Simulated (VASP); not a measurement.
# BeVN (P4/nmm) in VASP: single point with r2SCAN

Aim: the single point of BeVN with r2SCAN.

Everything below comes from runs of VASP 6.6.1. Logs are shortened: lines on timing, memory, paths and dates and some standing lists are left out, and cuts for length are marked.

## 1. The cell of the first run

It takes space group P4/nmm (No. 129, tetragonal). Conventional cell: a = 2.770 Å, b = 2.770 Å, c = 7.012 Å, α = 90.00°, β = 90.00°, γ = 90.00°. Within 2.3 Å of V (site symmetry 4mm) lie 1 N at 1.75 Å. Within 2.2 Å of Be (site symmetry 4mm) lie 5 N at 1.68 to 1.96 Å. Within 2.2 Å of N (site symmetry 4mm) lie 5 Be at 1.68 to 1.96 Å and 1 V at 1.75 Å.

## 2. Single point, r2SCAN

Contents of POSCAR:

```
BeVN
1.0
    2.7695980000      0.0000000000      0.0000000000
    0.0000000000      2.7695980000      0.0000000000
    0.0000000000      0.0000000000      7.0116390000
V Be N
2 2 2
Direct
    0.0000000000      0.5000000000      0.8748996290
    0.5000000000      0.0000000000      0.1251003710
    0.0000000000      0.5000000000      0.3859901719
    0.5000000000      0.0000000000      0.6140098281
    0.0000000000      0.5000000000      0.6255934034
    0.5000000000      0.0000000000      0.3744065966
```

Contents of INCAR.step1:

```
PREC     = Accurate       # precision mode
ENCUT    = 910            # plane-wave cutoff, eV
ISMEAR   = -1             # smearing method
SIGMA    = 0.013          # smearing width, eV
LREAL    = False          # projectors in reciprocal space
LASPH    = True           # aspherical terms in the spheres
NELM     = 120            # most SCF steps
NBANDS   = 29             # bands
GGA      = PE             # functional
ALGO     = Normal         # electronic algorithm
EDIFF    = 1E-5           # SCF threshold, eV
LWAVE    = True           # write WAVECAR
LCHARG   = False          # write CHGCAR
GGA_COMPAT= False
```

Contents of INCAR.step2:

```
PREC     = Accurate       # precision mode
ENCUT    = 910            # plane-wave cutoff, eV
EDIFF    = 1E-6           # SCF threshold, eV
ISMEAR   = -1             # smearing method
SIGMA    = 0.013          # smearing width, eV
LREAL    = False          # projectors in reciprocal space
LASPH    = True           # aspherical terms in the spheres
NELM     = 120            # most SCF steps
ALGO     = Normal         # electronic algorithm
ISIF     = 2              # what is computed and relaxed
LWAVE    = False          # write WAVECAR
LCHARG   = False          # write CHGCAR
METAGGA  = R2SCAN         # meta-GGA
LMIXTAU  = True         
NBANDS   = 29             # bands
ISTART   = 1            
GGA_COMPAT= False
```

Contents of KPOINTS:

```
regular mesh
0
Gamma
  9 9 4
```

Potentials or basis: VASP PAW PBE potentials, release 64 (V_sv, Be, N_h).

Run with:

```bash
> cat potpaw_PBE.64/V_sv/POTCAR potpaw_PBE.64/Be/POTCAR potpaw_PBE.64/N_h/POTCAR > POTCAR
> cp INCAR.step1 INCAR
> mpirun -np 1 vasp_std > vasp.out
> cp INCAR.step2 INCAR
> mpirun -np 1 vasp_std > vasp.out
```

OUTCAR:

```text
PREC = Accurate
   ENCUT = 910
   EDIFF = 1E-6
   ISMEAR = -1
   LREAL = False
   LASPH = True
   NELM = 120
   ISIF = 2
   METAGGA = R2SCAN
   ISTART = 1

 ion  position               nearest neighbor table
   1  0.000  0.500  0.875-   5 1.75   2 2.63   2 2.63   2 2.63   2 2.63
   2  0.500  0.000  0.125-   6 1.75   1 2.63   1 2.63   1 2.63   1 2.63
   3  0.000  0.500  0.386-   5 1.68
   4  0.500  0.000  0.614-   6 1.68
   5  0.000  0.500  0.626-   3 1.68   1 1.75
   6  0.500  0.000  0.374-   4 1.68   2 1.75

  LATTYP: Found a simple tetragonal cell.
 ALAT       =     2.7695980000
 C/A-ratio  =     2.5316450257

  Lattice vectors:

 A1 = (   2.7695980000,   0.0000000000,   0.0000000000)
 A2 = (   0.0000000000,   2.7695980000,   0.0000000000)
 A3 = (   0.0000000000,   0.0000000000,   7.0116390000)

Analysis of symmetry for initial positions (statically):
=====================================================================
 Subroutine PRICEL returns:
 Original cell was already a primitive cell.

 Routine SETGRP: Setting up the symmetry group for a
 simple tetragonal supercell.

 Subroutine GETGRP returns: Found 16 space group operations
 (whereof  8 operations were pure point group operations)
 out of a pool of 16 trial point group operations.

The static configuration has the point symmetry D_2d.
 The point group associated with its full space group is D_4h.

Analysis of symmetry for dynamics (positions and initial velocities):
=====================================================================
 Subroutine PRICEL returns:
 Original cell was already a primitive cell.

 Routine SETGRP: Setting up the symmetry group for a
 simple tetragonal supercell.

 Subroutine GETGRP returns: Found 16 space group operations
 (whereof  8 operations were pure point group operations)
 out of a pool of 16 trial point group operations.

The dynamic configuration has the point symmetry D_2d.
 The point group associated with its full space group is D_4h.

 Subroutine INISYM returns: Found 16 space group operations
 (whereof  8 operations are pure point group operations),
 and found     1 'primitive' translations

----------------------------------------------------------------------------------------

                                     Primitive cell

  volume of cell :      53.7840

  direct lattice vectors                    reciprocal lattice vectors
     2.769598000  0.000000000  0.000000000     0.361063230  0.000000000  0.000000000
     0.000000000  2.769598000  0.000000000     0.000000000  0.361063230  0.000000000
     0.000000000  0.000000000  7.011639000     0.000000000  0.000000000  0.142620007

  length of vectors
     2.769598000  2.769598000  7.011639000     0.361063230  0.361063230  0.142620007

  position of ions in fractional coordinates (direct lattice)
     0.000000000  0.500000000  0.874899629
     0.500000000  0.000000000  0.125100371
     0.000000000  0.500000000  0.385990172
     0.500000000  0.000000000  0.614009828
     0.000000000  0.500000000  0.625593403
     0.500000000  0.000000000  0.374406597

  ion indices of the primitive-cell ions
   primitive index   ion index
                 1           1
                 2           2
                 3           3
                 4           4
                 5           5
                 6           6

----------------------------------------------------------------------------------------

 KPOINTS: regular mesh

Automatic generation of k-mesh.
 Grid dimensions read from file:
 generate k-points for:    9    9    4

 Generating k-lattice:

  Cartesian coordinates                     Fractional coordinates (reciprocal lattice)
     0.040118137  0.000000000  0.000000000     0.111111111  0.000000000  0.000000000
     0.000000000  0.040118137  0.000000000     0.000000000  0.111111111  0.000000000
     0.000000000  0.000000000  0.035655002     0.000000000  0.000000000  0.250000000

  Length of vectors
     0.040118137  0.040118137  0.035655002

  Shift w.r.t. Gamma in fractional coordinates (k-lattice)
     0.000000000  0.000000000  0.000000000

 Subroutine IBZKPT returns following result:
 ===========================================

 Found     45 irreducible k-points:

 Following reciprocal coordinates:
            Coordinates               Weight
  0.000000  0.000000  0.000000      1.000000
  0.111111  0.000000  0.000000      4.000000
  0.222222  0.000000  0.000000      4.000000
  0.333333  0.000000  0.000000      4.000000
  0.444444  0.000000  0.000000      4.000000
  0.111111  0.111111  0.000000      4.000000
[... 16 lines left out ...]
  0.333333  0.111111  0.250000     16.000000
  0.444444  0.111111  0.250000     16.000000
 [... further k-points ...]
   k-points           NKPTS =     45   k-points in BZ     NKDIM =     45   number of bands    NBANDS=     29
   number of dos      NEDOS =    301   number of ions     NIONS =      6
   total plane-waves  NPLWV =  54880
   dimension x,y,z NGX =    28 NGY =   28 NGZ =   70
   dimension x,y,z NGXF=    56 NGYF=   56 NGZF=  140
   ions per type =               2   2   2
   NGX,Y,Z   is equivalent  to a cutoff of  16.81, 16.81, 16.60 a.u.
   NGXF,Y,Z  is equivalent  to a cutoff of  33.61, 33.61, 33.19 a.u.
 SYSTEM =  unknown system
   PREC   = accura    normal or accurate (medium, high low for compatibility)
   ISTART =      1    job   : 0-new  1-cont  2-samecut
   ICHARG =      0    charge: 1-file 2-atom 10-const
   ISPIN  =      1    spin polarized calculation?
   LNONCOLLINEAR =      F non collinear calculations
   LSORBIT =      F    spin-orbit coupling
   LASPH  =      T    aspherical Exc in radial PAW
   ENCUT  =  910.0 eV  66.88 Ry    8.18 a.u.   6.81  6.81 17.25*2*pi/ulx,y,z
   NELM   =    120;   NELMIN=  2; NELMDL=  0     # of ELM steps
   EDIFF  = 0.1E-05   stopping-criterion for ELM
   LREAL  =      F    real-space projection
   EDIFFG = 0.1E-04   stopping-criterion for IOM
   NSW    =      0    number of steps for IOM
   IBRION =     -1    ionic relax: 0-MD 1-quasi-New 2-CG
   NFREE  =      0    steps in history (QN), initial steepest desc. (CG)
   ISIF   =      2    stress and relaxation
   ISYM   =      2    0-nonsym 1-usesym 2-fastsym
   POTIM  = 0.5000    time-step for ionic-motion
   TEBEG  =    0.0;   TEEND  =   0.0 temperature during run
   PSTRESS=    0.0 pullay stress
   NELECT =      40.0000    total number of electrons
   NUPDOWN=      -1.0000    fix difference up-down
   EMIN   =  10.00;   EMAX   =-10.00  energy-range for DOS
   EFERMI =   0.00;   METHOD = LEGACY
   ISMEAR =    -1;   SIGMA  =   0.01  broadening in eV -4-tet -1-fermi 0-gaus
   EFERMI_NEDOS =   21; number of points for ismear=-14 and -15
   IALGO  =     38    algorithm
   IMIX   =      4    mixing-type and parameters
     AMIX     =   0.40;   BMIX     =  1.00
     AMIX_MAG =   1.60;   BMIX_MAG =  1.00
  volume/ion in A,a.u.               =       8.96        60.49
  Fermi-wavevector in a.u.,A,eV,Ry     =   1.483237  2.802911 29.932700  2.199991
  Thomas-Fermi vector in A             =   2.596923
   LORBIT       =      0    0 simple, 1 ext, 2 COOP (PROOUT), +10 PAW based schemes
   METAGGA = R2SCAN    functional components
   LHFCALC =     F    Hartree Fock is set to
   AEXX    =    0.0000 exact exchange contribution
   IVDW    =     0    specifies the selected vdW correction
   LEPSILON=     F    determine dielectric tensor
   LRPA    =     F    only Hartree local field effects (RPA)
 non-spin polarized calculation
  energy-cutoff  :      910.00
  volume of cell :       53.78
 maximum number of plane-waves:      3372
 NGX is ok and might be reduce to    28
   NGX = 13   NGY = 13   NGZ = 35

 number of electron      40.0000005 magnetization

 Free energy of the ion-electron system (eV)
  ---------------------------------------------------
  ext. energy  EPLUGINS =         0.00000000
  ---------------------------------------------------
  free energy    TOTEN  =       -58.00739727 eV

  energy without entropy =      -58.00643707  energy(sigma->0) =      -58.00691717

 E-fermi :   9.6735     XC(G=0): -13.1660

 val. band max:        9.6407634686   @ k =   0.3333   0.0000   0.5000
 cond. band min:       9.6832763477   @ k =   0.3333   0.0000   0.2500
 fundamental gap:      0.0425128791
 Fermi energy:         9.6734630812

 k-point     1 :       0.0000    0.0000    0.0000
  band No.  band energies     occupation
      1     -57.6293      2.00000
      2     -57.4794      2.00000
      3     -30.8124      2.00000
      4     -30.3967      2.00000
      5     -30.1092      2.00000
      6     -30.1092      2.00000
[... 21 lines left out ...]
     28      15.8787      0.00000
     29      16.1725      0.00000

 k-point     2 :       0.1111    0.0000    0.0000
  band No.  band energies     occupation
      1     -57.6199      2.00000
      2     -57.4789      2.00000
      3     -30.8016      2.00000
      4     -30.4239      2.00000
      5     -30.1259      2.00000
      6     -30.0990      2.00000
[... 21 lines left out ...]
     28      16.0501      0.00000
     29      16.0949      0.00000

 k-point     3 :       0.2222    0.0000    0.0000
  band No.  band energies     occupation
      1     -57.5943      2.00000
      2     -57.4793      2.00000
      3     -30.7745      2.00000
      4     -30.5002      2.00000
      5     -30.1622      2.00000
      6     -30.0708      2.00000
[... 21 lines left out ...]
     28      15.5671      0.00000
     29      16.6503      0.00000

 k-point     4 :       0.3333    0.0000    0.0000
  band No.  band energies     occupation
      1     -57.5601      2.00000
      2     -57.4848      2.00000
      3     -30.7445      2.00000
      4     -30.5976      2.00000
      5     -30.1987      2.00000
      6     -30.1540      2.00000
[... 597 lines left out ...]
     28      16.0267      0.00000
     29      16.7925      0.00000

 k-point    23 :       0.3333    0.1111    0.2500
  band No.  band energies     occupation
      1     -57.5530      2.00000
      2     -57.4822      2.00000
      3     -30.7313      2.00000
      4     -30.5857      2.00000
      5     -30.2280      2.00000
      6     -30.1655      2.00000
[... 21 lines left out ...]
     28      15.2862      0.00000
     29      17.1372      0.00000

 k-point    24 :       0.4444    0.1111    0.2500
  band No.  band energies     occupation
      1     -57.5205      2.00000
      2     -57.4959      2.00000
      3     -30.7032      2.00000
      4     -30.6606      2.00000
      5     -30.2441      2.00000
      6     -30.2314      2.00000
[... 21 lines left out ...]
     28      13.9162      0.00000
     29      17.4764      0.00000

 [... further k-points ...]
[... 5 lines left out ...]
  --------------------------------------------------------------------------------------
  -------------------------------------------------------------------------------------
  Total        0.2641020      0.2641020      6.8417945      0.0000000      0.0000000      0.0000000
  in kB        7.8673629      7.8673629    203.8109842      0.0000000      0.0000000      0.0000000
  external PRESSURE =      73.1819033 kB  Pullay stress =       0.0000000 kB

 VOLUME and BASIS-vectors are now :
 -----------------------------------------------------------------------------
  energy-cutoff  :      910.00
  volume of cell :       53.78
      direct lattice vectors                 reciprocal lattice vectors
     2.769598000  0.000000000  0.000000000     0.361063230  0.000000000  0.000000000
     0.000000000  2.769598000  0.000000000     0.000000000  0.361063230  0.000000000
     0.000000000  0.000000000  7.011639000     0.000000000  0.000000000  0.142620007

 POSITION                                       TOTAL-FORCE (eV/Angst)
 -----------------------------------------------------------------------------------
      0.00000      1.38480      6.13448         0.000000      0.000000      0.132205
      1.38480      0.00000      0.87716        -0.000000      0.000000     -0.132205
      0.00000      1.38480      2.70642        -0.000000      0.000000      0.014694
      1.38480      0.00000      4.30522         0.000000      0.000000     -0.014694
      0.00000      1.38480      4.38644        -0.000000      0.000000     -0.138993
      1.38480      0.00000      2.62520         0.000000      0.000000      0.138993
 -----------------------------------------------------------------------------------
    total drift:                                0.000000      0.000000      0.000000

  FREE ENERGIE OF THE ION-ELECTRON SYSTEM (eV)
  ---------------------------------------------------
  free  energy   TOTEN  =       -58.0073972730 eV

  energy  without entropy=      -58.0064370671  energy(sigma->0) =      -58.00691717
```

It took 8.3 min on 1 thread of Intel Xeon Platinum 8259CL at 2.50GHz (Skylake/Cascade Lake), shared host; peak memory 0.33 GiB.

Results:

```yaml
Free_energy: -58.0074 eV
Pressure: 7.3 GPa
Largest_force: 0.139 eV/Å
Band_gap_on_the_k_mesh: zero (bands 20 and 21 overlap by 0.11 eV)
```

Forces on the atoms (eV/Å):
```
V    0.000  0.000  0.132
V    0.000  0.000 -0.132
Be   0.000  0.000  0.015
Be   0.000  0.000 -0.015
N    0.000  0.000 -0.139
N    0.000  0.000  0.139
```

Caveat: the cutoff is under 1.25 times the usual one of these potentials, so pressure, stress and relaxed cells hold a basis-set (Pulay) error; the cell stands under pressure; the PAW data sets were made with another functional, which shifts forces and pressure a little; the run has no spin polarisation. With open d or f shells a metallic result of r2SCAN can be an artefact of self-interaction; +U or a hybrid may open a gap.
